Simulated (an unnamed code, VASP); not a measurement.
**Two plane-wave programs on WSe2**

The input INCAR:

```
SYSTEM = WSe2
PREC = Accurate
ENCUT = 600
EDIFF = 1E-6
ISMEAR = 0
SIGMA = 0.02
LREAL = .False.
LASPH = .True.
NELM = 60
ALGO = Normal
ISIF = 3
LWAVE = .False.
LCHARG = .False.
GGA = PS
IBRION = 2
NSW = 100
EDIFFG = -0.005
LUSENCCL = .False.
```

KPOINTS

```
regular mesh
0
Gamma
  12 12 2
  0 0 0
```

Contents of POSCAR:

```
WSe2
1.0
    3.3178532690      0.0000000000      0.0000000000
   -1.6589266345      2.8733452170      0.0000000000
    0.0000000000      0.0000000000     24.0685192700
W Se
2 4
Direct
    0.6666666700      0.3333333300      0.1415375200
    0.3333333300      0.6666666700      0.8584624800
    0.3333333300      0.6666666700      0.2105944900
    0.6666666700      0.3333333300      0.9275621000
    0.3333333300      0.6666666700      0.0724379000
    0.6666666700      0.3333333300      0.7894055100
```

Input for the unnamed code:

```yaml
crystal:
  lattice:
    - [3.317853269, 0.0, 0.0]
    - [-1.6589266345, 2.873345217, 0.0]
    - [0.0, 0.0, 24.06851927]
  atoms:
    - { symbol: W, position: [0.66666667, 0.33333333, 0.14153752] }
    - { symbol: W, position: [0.33333333, 0.66666667, 0.85846248] }
    - { symbol: Se, position: [0.33333333, 0.66666667, 0.21059449] }
    - { symbol: Se, position: [0.66666667, 0.33333333, 0.9275621] }
    - { symbol: Se, position: [0.33333333, 0.66666667, 0.0724379] }
    - { symbol: Se, position: [0.66666667, 0.33333333, 0.78940551] }
basis:
  ecutwfc: 420
kpoints:
  mp_grid: { grid: [12, 12, 2] }
hamiltonian:
  xc: pbesol
scf:
  occupations: { method: gaussian, width: 0.02 }
output:
  forces: true
  stress: true
  eigenvalues: true
relax:
  adjacent_minimum: "off"
  f_tol: 0.005
  max_steps: 80
  cell: { stress_tol: 0.05 }
```

Alike in both runs: task relaxation of cell and atoms; functional PBEsol; k mesh 12 × 12 × 2; occupations gaussian, width 0.02 eV; no spin polarisation.

```csv
,VASP,unnamed code
version,VASP 6.6.1,unnamed code
potentials or method,"VASP PAW PBE potentials, release 64 (W_sv, Se)","scalar-relativistic, plane waves, PAW"
plane-wave cutoff (eV),600,420
valence electrons in the cell,52,92
```

The unnamed code gave:

* gap on the k mesh at the Fermi level, each at its own relaxed structure (eV): 1.42
* relaxed volume (Å³/atom): 37.03
* relaxed length of the cell vector where the two differ most in proportion (Å): 23.983

Problem. Estimate VASP's values.

Solution. gap on the k mesh at the Fermi level, each at its own relaxed structure (eV): 1.41; relaxed volume (Å³/atom): 36.35; relaxed length of the cell vector where the two differ most in proportion (Å): 23.505.

VASP's potentials were made for PBE, not for PBEsol. VASP's potentials hold 52 valence electrons a cell and the unnamed code's 92, so a difference there can come from the potentials and not from the codes.

Neither program's run includes spin-orbit coupling.

Time and hardware:

- unnamed code: 74 s of wall time on 2 threads of an Arm Neoverse V2, started by `dft run input.yaml --threads 2 --pin off --max-ram 5120MiB --backend cpu --events-out ev --progress --plain --runs-dir out`.

Each run was timed once on a host shared with other jobs, which can slow it. The unnamed code's time covers its whole relaxation, of 6 steps. The unnamed code was a development build.
